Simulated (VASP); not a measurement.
A run of VASP 6.6.1 is set up as follows.

The input INCAR:

```
SYSTEM = Ni
PREC = Accurate
ENCUT = 520
EDIFF = 1E-6
ISMEAR = -1
SIGMA = 0.1
LREAL = .False.
LASPH = .True.
NELM = 100
ALGO = Normal
ISIF = 2
LWAVE = .False.
LCHARG = .False.
GGA = RP
NBANDS = 22
```

File KPOINTS:

```
Automatic mesh
0
Gamma
  12 12 17
  0 0 0
```

Contents of POSCAR:

```
Ni
1.0
    4.0320739648      0.0000000000      0.0000000000
   -2.0160369824      3.4918784835      0.0000000000
    0.0000000000      0.0000000000      2.4269998947
Ni
3
Direct
    0.0000000000      1.0000000000      0.0000000000
    0.3333333333      0.6666666667      0.5000000000
    0.6666666667      0.3333333333      0.5000000000
```

Potentials or basis: VASP PAW PBE potentials, release 64 (Ni).

Command:

```bash
$ cat potpaw_PBE.64/Ni/POTCAR > POTCAR
$ mpirun -np 1 vasp_std > vasp.out
```

(1) Predict the pressure.

(2) Predict the band gap on the k mesh.

Answers

(1) 0.2 GPa.

(2) zero (band 15 reaches 9.11 eV, above the bottom of band 16 at 8.56 eV).

Caveat: the PAW data sets were made with another functional, which shifts forces and pressure a little; the run has no spin polarisation.

Run time: the RPBE single point behind this (3 atoms in its input) took 1.7 min on one MPI rank of Intel Xeon Platinum 8259CL (Skylake/Cascade Lake). The host was shared, so the time is rough.
